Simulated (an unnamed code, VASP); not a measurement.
## MgO: VASP beside the unnamed code

```
Mg O
1.0
     0.00000    2.10094    2.10094
     2.10094    0.00000    2.10094
     2.10094    2.10094    0.00000
Mg O
1 1
Direct
  0.00000 0.00000 0.00000
  0.50000 0.50000 0.50000
```

Alike in both runs: task single point; functional LDA; k mesh 10 × 10 × 10; occupations gaussian, width 0.02 eV; no spin polarisation.

|  | VASP | unnamed code |
| --- | --- | --- |
| version | VASP 6.6.1 | unnamed code |
| potentials or method | VASP PAW LDA potentials, release 64 (Mg, O), cutoff 600 eV | scalar-relativistic, plane waves, PAW |
| valence electrons in the cell | 8 | 16 |

The unnamed code gave:

| Property | Result |
| --- | --- |
| gap on the k mesh at the Fermi level (eV) | 4.73 |
| least direct gap on the mesh (eV) | 4.73 |
| pressure (GPa) | -4.8 |

Task: What did VASP give for the same quantities?

Result: gap on the k mesh at the Fermi level (eV): 4.73; least direct gap on the mesh (eV): 4.73; pressure (GPa): -6.9.

LDA's correlation is that of Perdew and Zunger in VASP and of Perdew and Wang (1992) in the unnamed code. VASP's potentials hold 8 valence electrons a cell and the unnamed code's 16, so a difference there can come from the potentials and not from the codes.

Cost of the runs:

- unnamed code: 0.21 s of wall time on 4 threads of an Intel Xeon 6975P-C (Granite Rapids), started by `dft run input.yaml --threads 4 --pin off --max-ram 10240MiB --backend cpu --events-out ev --progress --plain --runs-dir out`.

Each run was timed once on a host shared with other jobs, which can slow it. A run may also have computed things that aren't shown. The unnamed code was a development build. These times show the scale of the cost.
